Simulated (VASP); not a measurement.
# Hf (Fm-3m) in VASP: single point with PBEsol

Aim: the single point of Hf with PBEsol.

All numbers are computed with VASP 6.6.1; they aren't measurements. Logs are shortened: lines on timing, memory, paths and dates and some standing lists are left out, and cuts for length are marked.

### Step 1. The cell of the first run

Symmetry: Fm-3m, No. 225, cubic system. The conventional cell has a = 4.418 Å, b = 4.418 Å, c = 4.418 Å, α = 90.00°, β = 90.00°, γ = 90.00°. Within 4.1 Å of Hf (site symmetry m-3m) lie 12 Hf at 3.12 Å.

This isn't the form of Hf at room conditions, which is hcp.

### Step 2. Single point, PBEsol

Input file INCAR:

```
PREC = Accurate ; ENCUT = 500
EDIFF = 1E-6 ; ISMEAR = 0
SIGMA = 0.1 ; LREAL = F
LASPH = T ; NELM = 120
ALGO = Normal ; ISIF = 2
LWAVE = F ; LCHARG = T
GGA = PS ; LELF = T
LVHAR = T ; NBANDS = 11
GGA_COMPAT = F
```

Input file KPOINTS:

```
regular mesh
0
Gamma
  16 16 16
```

Input file POSCAR:

```
Hf
1.0
    0.0000000000      2.2088119274      2.2088119274
    2.2088119274      0.0000000000      2.2088119274
    2.2088119274      2.2088119274      0.0000000000
Hf
1
Direct
    0.0000000000      0.0000000000      0.0000000000
```

Potentials or basis: VASP PAW PBE potentials, release 64 (Hf_pv).

Run with:

```console
cat potpaw_PBE.64/Hf_pv/POTCAR > POTCAR
mpirun -np 1 vasp_std > vasp.out
```

OUTCAR:

```text
PREC = Accurate
   ENCUT = 500
   EDIFF = 1E-6
   ISMEAR = 0
   LREAL = F
   LASPH = T
   NELM = 120
   ISIF = 2
   GGA = PS

 ion  position               nearest neighbor table
   1  0.000  0.000  0.000-

  LATTYP: Found a face centered cubic cell.
 ALAT       =     4.4176238548

  Lattice vectors:

 A1 = (   0.0000000000,   2.2088119274,   2.2088119274)
 A2 = (   2.2088119274,   0.0000000000,   2.2088119274)
 A3 = (   2.2088119274,   2.2088119274,   0.0000000000)

Analysis of symmetry for initial positions (statically):
=====================================================================
 Subroutine PRICEL returns:
 Original cell was already a primitive cell.

 Routine SETGRP: Setting up the symmetry group for a
 face centered cubic supercell.

 Subroutine GETGRP returns: Found 48 space group operations
 (whereof 48 operations were pure point group operations)
 out of a pool of 48 trial point group operations.

The static configuration has the point symmetry O_h .

Analysis of symmetry for dynamics (positions and initial velocities):
=====================================================================
 Subroutine PRICEL returns:
 Original cell was already a primitive cell.

 Routine SETGRP: Setting up the symmetry group for a
 face centered cubic supercell.

 Subroutine GETGRP returns: Found 48 space group operations
 (whereof 48 operations were pure point group operations)
 out of a pool of 48 trial point group operations.

The dynamic configuration has the point symmetry O_h .

 Subroutine INISYM returns: Found 48 space group operations
 (whereof 48 operations are pure point group operations),
 and found     1 'primitive' translations

----------------------------------------------------------------------------------------

                                     Primitive cell

  volume of cell :      21.5529

  direct lattice vectors                    reciprocal lattice vectors
     0.000000000  2.208811927  2.208811927    -0.226366036  0.226366036  0.226366036
     2.208811927  0.000000000  2.208811927     0.226366036 -0.226366036  0.226366036
     2.208811927  2.208811927  0.000000000     0.226366036  0.226366036 -0.226366036

  length of vectors
     3.123731784  3.123731784  3.123731784     0.392077475  0.392077475  0.392077475

  position of ions in fractional coordinates (direct lattice)
     0.000000000  0.000000000  0.000000000

  ion indices of the primitive-cell ions
   primitive index   ion index
                 1           1

----------------------------------------------------------------------------------------

 KPOINTS: regular mesh

Automatic generation of k-mesh.
 Grid dimensions read from file:
 generate k-points for:   16   16   16

 Generating k-lattice:

  Cartesian coordinates                     Fractional coordinates (reciprocal lattice)
    -0.014147877  0.014147877  0.014147877     0.062500000  0.000000000  0.000000000
     0.014147877 -0.014147877  0.014147877     0.000000000  0.062500000  0.000000000
     0.014147877  0.014147877 -0.014147877     0.000000000  0.000000000  0.062500000

  Length of vectors
     0.024504842  0.024504842  0.024504842

  Shift w.r.t. Gamma in fractional coordinates (k-lattice)
     0.000000000  0.000000000  0.000000000

 Subroutine IBZKPT returns following result:
 ===========================================

 Found    145 irreducible k-points:

 Following reciprocal coordinates:
            Coordinates               Weight
  0.000000  0.000000  0.000000      1.000000
  0.062500  0.000000  0.000000      8.000000
  0.125000  0.000000  0.000000      8.000000
  0.187500  0.000000  0.000000      8.000000
  0.250000  0.000000  0.000000      8.000000
  0.312500  0.000000  0.000000      8.000000
[... 16 lines left out ...]
 -0.125000  0.062500  0.000000     24.000000
 -0.062500  0.062500  0.000000     12.000000
 [... further k-points ...]
   k-points           NKPTS =    145   k-points in BZ     NKDIM =    145   number of bands    NBANDS=     11
   number of dos      NEDOS =    301   number of ions     NIONS =      1
   total plane-waves  NPLWV =  13824
   dimension x,y,z NGX =    24 NGY =   24 NGZ =   24
   dimension x,y,z NGXF=    48 NGYF=   48 NGZF=   48
   ions per type =               1
   NGX,Y,Z   is equivalent  to a cutoff of  12.77, 12.77, 12.77 a.u.
   NGXF,Y,Z  is equivalent  to a cutoff of  25.55, 25.55, 25.55 a.u.
 SYSTEM =  unknown system
   PREC   = accura    normal or accurate (medium, high low for compatibility)
   ISTART =      0    job   : 0-new  1-cont  2-samecut
   ICHARG =      2    charge: 1-file 2-atom 10-const
   ISPIN  =      1    spin polarized calculation?
   LNONCOLLINEAR =      F non collinear calculations
   LSORBIT =      F    spin-orbit coupling
   LASPH  =      T    aspherical Exc in radial PAW
   ENCUT  =  500.0 eV  36.75 Ry    6.06 a.u.   5.70  5.70  5.70*2*pi/ulx,y,z
   NELM   =    120;   NELMIN=  2; NELMDL= -5     # of ELM steps
   EDIFF  = 0.1E-05   stopping-criterion for ELM
   LREAL  =      F    real-space projection
   EDIFFG = 0.1E-04   stopping-criterion for IOM
   NSW    =      0    number of steps for IOM
   IBRION =     -1    ionic relax: 0-MD 1-quasi-New 2-CG
   NFREE  =      0    steps in history (QN), initial steepest desc. (CG)
   ISIF   =      2    stress and relaxation
   ISYM   =      2    0-nonsym 1-usesym 2-fastsym
   POTIM  = 0.5000    time-step for ionic-motion
   TEBEG  =    0.0;   TEEND  =   0.0 temperature during run
   PSTRESS=    0.0 pullay stress
   NELECT =      10.0000    total number of electrons
   NUPDOWN=      -1.0000    fix difference up-down
   EMIN   =  10.00;   EMAX   =-10.00  energy-range for DOS
   EFERMI =   0.00;   METHOD = LEGACY
   ISMEAR =     0;   SIGMA  =   0.10  broadening in eV -4-tet -1-fermi 0-gaus
   EFERMI_NEDOS =   21; number of points for ismear=-14 and -15
   IALGO  =     38    algorithm
   IMIX   =      4    mixing-type and parameters
     AMIX     =   0.40;   BMIX     =  1.00
     AMIX_MAG =   1.60;   BMIX_MAG =  1.00
  volume/ion in A,a.u.               =      21.55       145.45
  Fermi-wavevector in a.u.,A,eV,Ry     =   1.267378  2.394997 21.854310  1.606246
  Thomas-Fermi vector in A             =   2.400529
   LORBIT       =      0    0 simple, 1 ext, 2 COOP (PROOUT), +10 PAW based schemes
   GGA     = PS    functional components
   LHFCALC =     F    Hartree Fock is set to
   AEXX    =    0.0000 exact exchange contribution
   IVDW    =     0    specifies the selected vdW correction
   LEPSILON=     F    determine dielectric tensor
   LRPA    =     F    only Hartree local field effects (RPA)
 non-spin polarized calculation
 Gauss-broadening in eV      SIGMA  =   0.10
  energy-cutoff  :      500.00
  volume of cell :       21.55
 maximum number of plane-waves:       568
   NGX = 11   NGY = 11   NGZ = 11

 number of electron      10.0000001 magnetization

 Free energy of the ion-electron system (eV)
  ---------------------------------------------------
  ext. energy  EPLUGINS =         0.00000000
  ---------------------------------------------------
  free energy    TOTEN  =       -10.43607957 eV

  energy without entropy =      -10.42723483  energy(sigma->0) =      -10.43165720

 E-fermi :   4.8420     XC(G=0): -11.5645

 val. band max:        4.8318679901   @ k =   0.3125   0.0000   0.0000
 cond. band min:       4.8491911498   @ k =  -0.3125   0.3125   0.0625
 fundamental gap:      0.0173231597
 Fermi energy:         4.8419699461

 k-point     1 :       0.0000    0.0000    0.0000
  band No.  band energies     occupation
      1     -24.9840      2.00000
      2     -24.9840      2.00000
      3     -24.9840      2.00000
      4      -2.5024      2.00000
      5       6.2463      0.00000
      6       6.2463      0.00000
      7       6.2463      0.00000
      8       9.1666      0.00000
      9       9.1666      0.00000
     10      16.3349      0.00000
     11      18.0191      0.00000

 k-point     2 :       0.0625    0.0000    0.0000
  band No.  band energies     occupation
      1     -25.0220      2.00000
      2     -24.9888      2.00000
      3     -24.9888      2.00000
      4      -2.3589      2.00000
      5       6.0993      0.00000
      6       6.3156      0.00000
      7       6.3156      0.00000
      8       9.0882      0.00000
      9       9.0882      0.00000
     10      16.6567      0.00000
     11      18.0184      0.00000

 k-point     3 :       0.1250    0.0000    0.0000
  band No.  band energies     occupation
      1     -25.1288      2.00000
      2     -25.0022      2.00000
      3     -25.0022      2.00000
      4      -1.9447      2.00000
      5       5.7305      0.00000
      6       6.4880      0.00000
      7       6.4880      0.00000
      8       8.9243      0.00000
      9       8.9243      0.00000
     10      17.4469      0.00000
     11      18.0150      0.00000

 k-point     4 :       0.1875    0.0000    0.0000
  band No.  band energies     occupation
      1     -25.2851      2.00000
      2     -25.0223      2.00000
      3     -25.0223      2.00000
      4      -1.3110      2.00000
      5       5.2948      0.00000
      6       6.6396      0.00000
      7       6.6396      0.00000
      8       8.8742      0.00000
      9       8.8742      0.00000
     10      17.3166      0.00000
     11      18.0236      0.00000
[... 239 lines left out ...]
 k-point    22 :      -0.1875    0.0625    0.0000
  band No.  band energies     occupation
      1     -25.3513      2.00000
      2     -25.0649      2.00000
      3     -25.0201      2.00000
      4      -0.9496      2.00000
      5       5.0788      0.00081
      6       6.5950      0.00000
      7       6.7822      0.00000
      8       8.4195      0.00000
      9       9.4057      0.00000
     10      17.2862      0.00000
     11      18.0260      0.00000

 k-point    23 :      -0.1250    0.0625    0.0000
  band No.  band energies     occupation
      1     -25.1917      2.00000
      2     -25.0370      2.00000
      3     -25.0013      2.00000
      4      -1.6346      2.00000
      5       5.4789      0.00000
      6       6.5787      0.00000
      7       6.6332      0.00000
      8       8.4964      0.00000
      9       9.1875      0.00000
     10      17.9255      0.00000
     11      18.0259      0.00000

 k-point    24 :      -0.0625    0.0625    0.0000
  band No.  band energies     occupation
      1     -25.0751      2.00000
      2     -25.0103      2.00000
      3     -24.9903      2.00000
      4      -2.1248      2.00000
      5       5.8677      0.00000
      6       6.4207      0.00000
      7       6.4380      0.00000
      8       8.8021      0.00000
      9       9.1528      0.00000
     10      17.1584      0.00000
     11      18.0170      0.00000

 [... further k-points ...]

------------------------ aborting loop because EDIFF is reached ----------------------------------------

  FORCE on cell =-STRESS in cart. coord.  units (eV):
  Direction    XX          YY          ZZ          XY          YZ          ZX
  --------------------------------------------------------------------------------------
  -------------------------------------------------------------------------------------
  Total       -0.0558332     -0.0558332     -0.0558332      0.0000000     -0.0000000      0.0000000
  in kB       -4.1504681     -4.1504681     -4.1504681      0.0000000     -0.0000000      0.0000000
  external PRESSURE =      -4.1504681 kB  Pullay stress =       0.0000000 kB

 VOLUME and BASIS-vectors are now :
 -----------------------------------------------------------------------------
  energy-cutoff  :      500.00
  volume of cell :       21.55
      direct lattice vectors                 reciprocal lattice vectors
     0.000000000  2.208811927  2.208811927    -0.226366036  0.226366036  0.226366036
     2.208811927  0.000000000  2.208811927     0.226366036 -0.226366036  0.226366036
     2.208811927  2.208811927  0.000000000     0.226366036  0.226366036 -0.226366036

 POSITION                                       TOTAL-FORCE (eV/Angst)
 -----------------------------------------------------------------------------------
      0.00000      0.00000      0.00000        -0.000000     -0.000000     -0.000000
 -----------------------------------------------------------------------------------
    total drift:                               -0.000000      0.000000     -0.000000

  FREE ENERGIE OF THE ION-ELECTRON SYSTEM (eV)
  ---------------------------------------------------
  free  energy   TOTEN  =       -10.4360795713 eV

  energy  without entropy=      -10.4272348253  energy(sigma->0) =      -10.43165720
```

It took 21 s on 1 thread of Intel Xeon Platinum 8259CL at 2.50GHz (Skylake/Cascade Lake), shared host; peak memory 0.16 GiB.

What came out:

```yaml
Free_energy: -10.4361 eV
Pressure: -0.4 GPa
Band_gap_on_the_k_mesh: zero (bands 5 and 6 overlap by 1.80 eV)
```

Caveat: the PAW data sets were made with another functional, which shifts forces and pressure a little; spin-orbit coupling is left out, which moves the levels of the heavy elements.
